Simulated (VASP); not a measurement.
# InSb in VASP: notebook

Aim: see how the results for InSb move with the level of theory and the settings. Levels: PBE, r2SCAN. Tasks: single point.

Program: VASP 6.6.1. These are calculated values, not measurements. Logs are shortened: lines on timing, memory, paths and dates and some standing lists are left out, and cuts for length are marked.

## Step 1: The cell of the first run

It takes space group F-43m (No. 216, cubic). Conventional cell: a = 6.559 Å, b = 6.559 Å, c = 6.559 Å, α = 90.00°, β = 90.00°, γ = 90.00°. Within 3.7 Å of In (site symmetry -43m) lie 4 Sb at 2.84 Å. Sb (site symmetry -43m) has 4 In at 2.84 Å within 3.7 Å.

## Step 2: Single point, PBE

File INCAR:

```
SYSTEM = InSb
  ALGO = Normal
  EDIFF = 1E-6
  ENCUT = 520
  GGA = PE
  ISIF = 2
  ISMEAR = -1
  LASPH = .TRUE.
  LCHARG = .FALSE.
  LREAL = .FALSE.
  LWAVE = .FALSE.
  NBANDS = 16
  NELM = 100
  PREC = Accurate
  SIGMA = 0.02
```

File KPOINTS:

```
k-points
0
G
  6 6 6
  0 0 0
```

File POSCAR:

```
InSb
1.0
    0.0000000000      3.2795130175      3.2795130175
    3.2795130175      0.0000000000      3.2795130175
    3.2795130175      3.2795130175      0.0000000000
In Sb
1 1
Direct
    0.0000000000      0.0000000000      0.0000000000
    0.2500000000      0.2500000000      0.2500000000
```

Potentials or basis: VASP PAW PBE potentials, release 64 (In_d, Sb).

Launch:

```
cat potpaw_PBE.64/In_d/POTCAR potpaw_PBE.64/Sb/POTCAR > POTCAR
mpirun -np 1 vasp_std > vasp.out
```

OUTCAR:

```text
SYSTEM = InSb
   EDIFF = 1E-6
   ENCUT = 520
   GGA = PE
   ISIF = 2
   ISMEAR = -1
   LASPH = .TRUE.
   LREAL = .FALSE.
   NELM = 100
   PREC = Accurate

 ion  position               nearest neighbor table
   1  0.000  0.000  0.000-   2 2.84   2 2.84   2 2.84   2 2.84
   2  0.250  0.250  0.250-   1 2.84   1 2.84   1 2.84   1 2.84

  LATTYP: Found a face centered cubic cell.
 ALAT       =     6.5590260350

  Lattice vectors:

 A1 = (   0.0000000000,   3.2795130175,   3.2795130175)
 A2 = (   3.2795130175,   0.0000000000,   3.2795130175)
 A3 = (   3.2795130175,   3.2795130175,   0.0000000000)

Analysis of symmetry for initial positions (statically):
=====================================================================
 Subroutine PRICEL returns:
 Original cell was already a primitive cell.

 Routine SETGRP: Setting up the symmetry group for a
 face centered cubic supercell.

 Subroutine GETGRP returns: Found 24 space group operations
 (whereof 24 operations were pure point group operations)
 out of a pool of 48 trial point group operations.

The static configuration has the point symmetry T_d .

Analysis of symmetry for dynamics (positions and initial velocities):
=====================================================================
 Subroutine PRICEL returns:
 Original cell was already a primitive cell.

 Routine SETGRP: Setting up the symmetry group for a
 face centered cubic supercell.

 Subroutine GETGRP returns: Found 24 space group operations
 (whereof 24 operations were pure point group operations)
 out of a pool of 48 trial point group operations.

The dynamic configuration has the point symmetry T_d .

 Subroutine INISYM returns: Found 24 space group operations
 (whereof 24 operations are pure point group operations),
 and found     1 'primitive' translations

----------------------------------------------------------------------------------------

                                     Primitive cell

  volume of cell :      70.5437

  direct lattice vectors                    reciprocal lattice vectors
     0.000000000  3.279513017  3.279513017    -0.152461660  0.152461660  0.152461660
     3.279513017  0.000000000  3.279513017     0.152461660 -0.152461660  0.152461660
     3.279513017  3.279513017  0.000000000     0.152461660  0.152461660 -0.152461660

  length of vectors
     4.637931787  4.637931787  4.637931787     0.264071342  0.264071342  0.264071342

  position of ions in fractional coordinates (direct lattice)
     0.000000000  0.000000000  0.000000000
     0.250000000  0.250000000  0.250000000

  ion indices of the primitive-cell ions
   primitive index   ion index
                 1           1
                 2           2

----------------------------------------------------------------------------------------

 KPOINTS: k-points

Automatic generation of k-mesh.
 Grid dimensions read from file:
 generate k-points for:    6    6    6

 Generating k-lattice:

  Cartesian coordinates                     Fractional coordinates (reciprocal lattice)
    -0.025410277  0.025410277  0.025410277     0.166666667  0.000000000  0.000000000
     0.025410277 -0.025410277  0.025410277     0.000000000  0.166666667  0.000000000
     0.025410277  0.025410277 -0.025410277     0.000000000  0.000000000  0.166666667

  Length of vectors
     0.044011890  0.044011890  0.044011890

  Shift w.r.t. Gamma in fractional coordinates (k-lattice)
     0.000000000  0.000000000  0.000000000

 Subroutine IBZKPT returns following result:
 ===========================================

 Found     16 irreducible k-points:

 Following reciprocal coordinates:
            Coordinates               Weight
  0.000000  0.000000  0.000000      1.000000
  0.166667  0.000000  0.000000      8.000000
  0.333333  0.000000  0.000000      8.000000
  0.500000  0.000000  0.000000      4.000000
  0.166667  0.166667  0.000000      6.000000
  0.333333  0.166667  0.000000     24.000000
[... 8 lines left out ...]
 -0.333333  0.333333  0.166667     24.000000
 -0.333333  0.500000  0.166667     12.000000
   k-points           NKPTS =     16   k-points in BZ     NKDIM =     16   number of bands    NBANDS=     16
   number of dos      NEDOS =    301   number of ions     NIONS =      2
   total plane-waves  NPLWV =  46656
   dimension x,y,z NGX =    36 NGY =   36 NGZ =   36
   dimension x,y,z NGXF=    72 NGYF=   72 NGZF=   72
   ions per type =               1   1
   NGX,Y,Z   is equivalent  to a cutoff of  12.90, 12.90, 12.90 a.u.
   NGXF,Y,Z  is equivalent  to a cutoff of  25.81, 25.81, 25.81 a.u.
 SYSTEM =  InSb
   PREC   = accura    normal or accurate (medium, high low for compatibility)
   ISTART =      0    job   : 0-new  1-cont  2-samecut
   ICHARG =      2    charge: 1-file 2-atom 10-const
   ISPIN  =      1    spin polarized calculation?
   LNONCOLLINEAR =      F non collinear calculations
   LSORBIT =      F    spin-orbit coupling
   LASPH  =      T    aspherical Exc in radial PAW
[... 122 lines left out ...]
      4      -9.7372      2.00000
      5      -9.7283      2.00000
      6      -4.9480      2.00000
[... 8 lines left out ...]
     15      12.9963      0.00000
     16      13.3324      0.00000

 k-point     7 :       0.5000    0.1667    0.0000
  band No.  band energies     occupation
      1      -9.8521      2.00000
      2      -9.7868      2.00000
      3      -9.7844      2.00000
      4      -9.7348      2.00000
      5      -9.7290      2.00000
      6      -4.3764      2.00000
[... 8 lines left out ...]
     15      13.6103      0.00000
     16      13.9059      0.00000

 k-point     8 :      -0.3333    0.1667    0.0000
  band No.  band energies     occupation
      1      -9.8475      2.00000
      2      -9.7879      2.00000
      3      -9.7878      2.00000
      4      -9.7325      2.00000
      5      -9.7314      2.00000
      6      -4.5369      2.00000
[... 8 lines left out ...]
     15      12.5049      0.00000
     16      13.7839      0.00000

 k-point     9 :      -0.1667    0.1667    0.0000
  band No.  band energies     occupation
      1      -9.8314      2.00000
      2      -9.7967      2.00000
      3      -9.7933      2.00000
      4      -9.7339      2.00000
      5      -9.7306      2.00000
      6      -5.1563      2.00000
[... 8 lines left out ...]
     15      12.4606      0.00000
     16      12.8390      0.00000

 k-point    10 :       0.3333    0.3333    0.0000
  band No.  band energies     occupation
      1      -9.8598      2.00000
      2      -9.7782      2.00000
      3      -9.7782      2.00000
      4      -9.7435      2.00000
      5      -9.7256      2.00000
      6      -4.6017      2.00000
[... 8 lines left out ...]
     15      14.0149      0.00000
     16      14.7700      0.00000

 k-point    11 :       0.5000    0.3333    0.0000
  band No.  band energies     occupation
      1      -9.8672      2.00000
      2      -9.7754      2.00000
      3      -9.7733      2.00000
      4      -9.7436      2.00000
      5      -9.7259      2.00000
      6      -4.1028      2.00000
[... 8 lines left out ...]
     15      14.2624      0.00000
     16      14.7551      0.00000

 k-point    12 :      -0.3333    0.3333    0.0000
  band No.  band energies     occupation
      1      -9.8601      2.00000
      2      -9.7812      2.00000
      3      -9.7775      2.00000
      4      -9.7376      2.00000
      5      -9.7300      2.00000
      6      -4.0671      2.00000
[... 8 lines left out ...]
     15      12.4673      0.00000
     16      15.6162      0.00000

 k-point    13 :       0.5000    0.5000    0.0000
  band No.  band energies     occupation
      1      -9.8760      2.00000
      2      -9.7684      2.00000
      3      -9.7684      2.00000
      4      -9.7481      2.00000
      5      -9.7236      2.00000
      6      -3.9156      2.00000
[... 8 lines left out ...]
     15      14.8582      0.00000
     16      15.0278      0.00000

 k-point    14 :       0.5000    0.3333    0.1667
  band No.  band energies     occupation
      1      -9.8553      2.00000
      2      -9.7845      2.00000
      3      -9.7795      2.00000
      4      -9.7388      2.00000
      5      -9.7282      2.00000
      6      -4.4256      2.00000
[... 8 lines left out ...]
     15      13.4379      0.00000
     16      14.8365      0.00000

 k-point    15 :      -0.3333    0.3333    0.1667
  band No.  band energies     occupation
      1      -9.8598      2.00000
      2      -9.7837      2.00000
      3      -9.7755      2.00000
      4      -9.7375      2.00000
      5      -9.7299      2.00000
      6      -4.0667      2.00000
[... 8 lines left out ...]
     15      14.2163      0.00000
     16      14.6598      0.00000

 k-point    16 :      -0.3333    0.5000    0.1667
  band No.  band energies     occupation
      1      -9.8676      2.00000
      2      -9.7781      2.00000
      3      -9.7701      2.00000
      4      -9.7423      2.00000
      5      -9.7274      2.00000
      6      -3.8922      2.00000
[... 8 lines left out ...]
     15      14.3330      0.00000
     16      15.0751      0.00000

------------------------ aborting loop because EDIFF is reached ----------------------------------------

  FORCE on cell =-STRESS in cart. coord.  units (eV):
  Direction    XX          YY          ZZ          XY          YZ          ZX
  --------------------------------------------------------------------------------------
  -------------------------------------------------------------------------------------
  Total        0.6256001      0.6256001      0.6256001     -0.0000000     -0.0000000      0.0000000
  in kB       14.2085365     14.2085365     14.2085365     -0.0000000     -0.0000000      0.0000000
  external PRESSURE =      14.2085365 kB  Pullay stress =       0.0000000 kB

 VOLUME and BASIS-vectors are now :
 -----------------------------------------------------------------------------
  energy-cutoff  :      520.00
  volume of cell :       70.54
      direct lattice vectors                 reciprocal lattice vectors
     0.000000000  3.279513017  3.279513017    -0.152461660  0.152461660  0.152461660
     3.279513017  0.000000000  3.279513017     0.152461660 -0.152461660  0.152461660
     3.279513017  3.279513017  0.000000000     0.152461660  0.152461660 -0.152461660

 POSITION                                       TOTAL-FORCE (eV/Angst)
 -----------------------------------------------------------------------------------
      0.00000      0.00000      0.00000        -0.000000     -0.000000      0.000000
      1.63976      1.63976      1.63976         0.000000      0.000000     -0.000000
 -----------------------------------------------------------------------------------
    total drift:                               -0.000000     -0.000000     -0.000000

  FREE ENERGIE OF THE ION-ELECTRON SYSTEM (eV)
  ---------------------------------------------------
  free  energy   TOTEN  =        -6.9211144832 eV

  energy  without entropy=       -6.9207608606  energy(sigma->0) =       -6.92093767
```

It took 23 s on 1 thread of Intel Xeon Platinum 8259CL at 2.50GHz (Skylake/Cascade Lake), shared host; peak memory 0.2 GiB.

What came out:

```
Free energy            : -6.9211 eV
Pressure               : 1.4 GPa
Band gap on the k mesh : zero (filled and empty bands touch)
```

Caveat: spin-orbit coupling is left out, which moves the levels of the heavy elements.

## Step 3: Single point, r2SCAN

POSCAR is that of step 2.

File INCAR.step1:

```
SYSTEM = InSb
  PREC = Accurate
  ENCUT = 520
  ISMEAR = -1
  SIGMA = 0.02
  LREAL = .False.
  LASPH = .True.
  NELM = 60
  NBANDS = 16
  GGA = PE
  ALGO = Normal
  EDIFF = 1E-4
  LWAVE = .True.
  LCHARG = .False.
```

File INCAR.step2:

```
SYSTEM = InSb
  PREC = Accurate
  ENCUT = 520
  EDIFF = 1E-7
  ISMEAR = -1
  SIGMA = 0.02
  LREAL = .False.
  LASPH = .True.
  NELM = 60
  ALGO = Normal
  ISIF = 2
  LWAVE = .False.
  LCHARG = .False.
  METAGGA = R2SCAN
  LMIXTAU = .True.
  NBANDS = 16
  ISTART = 1
```

File KPOINTS:

```
regular mesh
0
Gamma
  6 6 6
  0 0 0
```

Potentials or basis: VASP PAW PBE potentials, release 64 (In_d, Sb).

Launch:

```
cat potpaw_PBE.64/In_d/POTCAR potpaw_PBE.64/Sb/POTCAR > POTCAR
cp INCAR.step1 INCAR
mpirun -np 1 vasp_std > vasp.out
cp INCAR.step2 INCAR
mpirun -np 1 vasp_std > vasp.out
```

Run time: 1.7 min. Hardware: 1 thread of Intel Xeon Platinum 8259CL at 2.50GHz (Skylake/Cascade Lake), shared host; peak memory 0.22 GiB.

It converged, with:

```
Free energy : -48.7483 eV
Pressure    : 0.0 GPa
```

Levels at points of the mesh, in eV from the Fermi level:
| k point | band 5 | band 6 | band 7 | band 8 | band 9 | band 10 | band 11 | band 12 | band 13 | band 14 |
| --- | --- | --- | --- | --- | --- | --- | --- | --- | --- | --- |
| (0.00, 0.00, 0.00) | -14.96 | -10.91 | -0.03 | -0.03 | -0.03 | -0.01 | 3.19 | 3.19 | 3.19 | 6.11 |
| (0.50, 0.00, 0.00) | -14.96 | -9.55 | -5.63 | -1.02 | -1.02 | 0.74 | 4.07 | 4.07 | 6.45 | 8.62 |
| (0.50, 0.50, 0.00) | -14.95 | -8.95 | -5.94 | -2.26 | -2.26 | 1.54 | 1.60 | 8.48 | 8.48 | 9.16 |

Caveat: the PAW data sets were made with another functional, which shifts forces and pressure a little; spin-orbit coupling is left out, which moves the levels of the heavy elements.

## Step 4: Single point, PBE (epitaxial 111 strain -1.0%)

File INCAR:

```
PREC = Accurate
ENCUT = 520
EDIFF = 1E-7
ISMEAR = -1
SIGMA = 0.02
LREAL = False
LASPH = True
NELM = 80
ALGO = Normal
ISIF = 2
LWAVE = False
LCHARG = True
GGA = PE
LELF = True
LVHAR = True
NBANDS = 16
```

File KPOINTS:

```
regular mesh
0
Gamma
  6 6 6
```

File POSCAR:

```
InSb
1.0
    0.0327951302      3.2795130175      3.2795130175
    3.2795130175      0.0327951302      3.2795130175
    3.2795130175      3.2795130175      0.0327951302
In Sb
1 1
Direct
    0.0007748640      0.0007748640      0.0007748640
    0.2492251360      0.2492251360      0.2492251360
```

Launch:

```
cat potpaw_PBE.64/In_d/POTCAR potpaw_PBE.64/Sb/POTCAR > POTCAR
mpirun -np 1 vasp_std > vasp.out
```

Run time: 50 s. Hardware: 1 thread of Intel Xeon Platinum 8259CL at 2.50GHz (Skylake/Cascade Lake), shared host; peak memory 0.21 GiB.

Results (log left out):

```yaml
Free_energy: -6.9077 eV
Pressure: 2.1 GPa
Largest_force: 0.022 eV/Å
Band_gap_on_the_k_mesh: zero (filled and empty bands touch)
```

Forces in eV/Å, atoms in the order of the input:
```
In   0.013  0.013  0.013
Sb  -0.013 -0.013 -0.013
```

Stress tensor (GPa, compression positive):
```
 2.11 -0.28 -0.28
-0.28  2.11 -0.28
-0.28 -0.28  2.11
```

Levels at points of the mesh, in eV from the Fermi level:
| k point | band 7 | band 8 | band 9 | band 10 | band 11 | band 12 |
| --- | --- | --- | --- | --- | --- | --- |
| (0.00, 0.00, 0.00) | -0.36 | -0.09 | 0.00 | 0.00 | 2.86 | 2.96 |
| (0.50, 0.00, 0.00) | -5.55 | -1.05 | -1.00 | 0.42 | 3.74 | 3.77 |
| (0.50, 0.50, 0.00) | -5.86 | -2.27 | -2.18 | 1.26 | 1.40 | 7.96 |
| (0.50, 0.50, 0.50) | -5.58 | -0.95 | -0.95 | 0.58 | 3.83 | 3.83 |

Caveat: the cell differs from its parent crystal (epitaxial 111 strain -1.0%); spin-orbit coupling is left out, which moves the levels of the heavy elements.

## Step 5: Single point, PBE (epitaxial 111 strain +1.0%)

File INCAR:

```
SYSTEM = InSb
  ALGO = Normal
  EDIFF = 1E-7
  ENCUT = 520
  GGA = PE
  ISIF = 2
  ISMEAR = -1
  LASPH = .True.
  LCHARG = .False.
  LREAL = .False.
  LWAVE = .False.
  NBANDS = 16
  NELM = 80
  PREC = Accurate
  SIGMA = 0.02
```

File KPOINTS:

```
k-points
0
Gamma
  6 6 6
  0 0 0
```

File POSCAR:

```
InSb
1.0
   -0.0364404643      3.2758676834      3.2758676834
    3.2758676834     -0.0364404643      3.2758676834
    3.2758676834      3.2758676834     -0.0364404643
In Sb
1 1
Direct
   -0.0009524052     -0.0009524052     -0.0009524052
    0.2509524052      0.2509524052      0.2509524052
```

Launch:

```
cat potpaw_PBE.64/In_d/POTCAR potpaw_PBE.64/Sb/POTCAR > POTCAR
mpirun -np 1 vasp_std > vasp.out
```

Run time: 46 s. Hardware: 1 thread of Intel Xeon Platinum 8259CL at 2.50GHz (Skylake/Cascade Lake), shared host; peak memory 0.21 GiB.

The run converged. Its results:

| Quantity | Value |
| --- | --- |
| Free energy | -6.9262 eV |
| Pressure | 0.9 GPa |
| Largest force | 0.013 eV/Å |
| Band gap on the k mesh | 0.11 eV, direct |

Forces in eV/Å, atoms in the order of the input:
```
In  -0.008 -0.008 -0.008
Sb   0.008  0.008  0.008
```

Stress tensor (GPa, compression positive):
```
0.87 0.27 0.27
0.27 0.87 0.27
0.27 0.27 0.87
```

Levels at points of the mesh, in eV from the valence-band top:
| k point | band 7 | band 8 | band 9 | band 10 | band 11 | band 12 |
| --- | --- | --- | --- | --- | --- | --- |
| (0.00, 0.00, 0.00) | -0.45 | 0.00 | 0.00 | 0.11 | 2.96 | 2.96 |
| (0.50, 0.00, 0.00) | -5.37 | -0.91 | -0.85 | 0.53 | 3.84 | 3.87 |
| (0.50, 0.50, 0.00) | -5.68 | -2.12 | -2.02 | 1.34 | 1.51 | 7.83 |
| (0.50, 0.50, 0.50) | -5.33 | -0.96 | -0.96 | 0.36 | 3.77 | 3.77 |

Caveat: the cell differs from its parent crystal (epitaxial 111 strain +1.0%); spin-orbit coupling is left out, which moves the levels of the heavy elements.

## Step 6: The runs side by side

| level | cell | gap on the mesh (eV) | pressure (GPa) | largest force (eV/Å) |
| --- | --- | --- | --- | --- |
| PBE | a = 4.638 Å, angles 60.0°, 2 atoms | none | 1.4 | - |
| r2SCAN | a = 4.638 Å, angles 60.0°, 2 atoms | - | 0.0 | - |
| PBE | a = 4.638 Å, angles 59.3°, 2 atoms | none | 2.1 | 0.02 |
| PBE | a = 4.633 Å, angles 60.7°, 2 atoms | 0.11 | 0.9 | 0.01 |

Alike in all rows: task single point; potentials or basis VASP PAW PBE potentials, release 64 (In_d, Sb); no spin polarisation; k mesh 6 × 6 × 6; cutoff (eV) 520; smearing fermi-dirac 0.02 eV.

Caveats: spin-orbit coupling is left out, which moves the levels of the heavy elements; the PAW data sets were made with another functional, which shifts forces and pressure a little (some runs).

Total energies depend on the potentials used, so only differences within one code and one set of settings carry meaning.
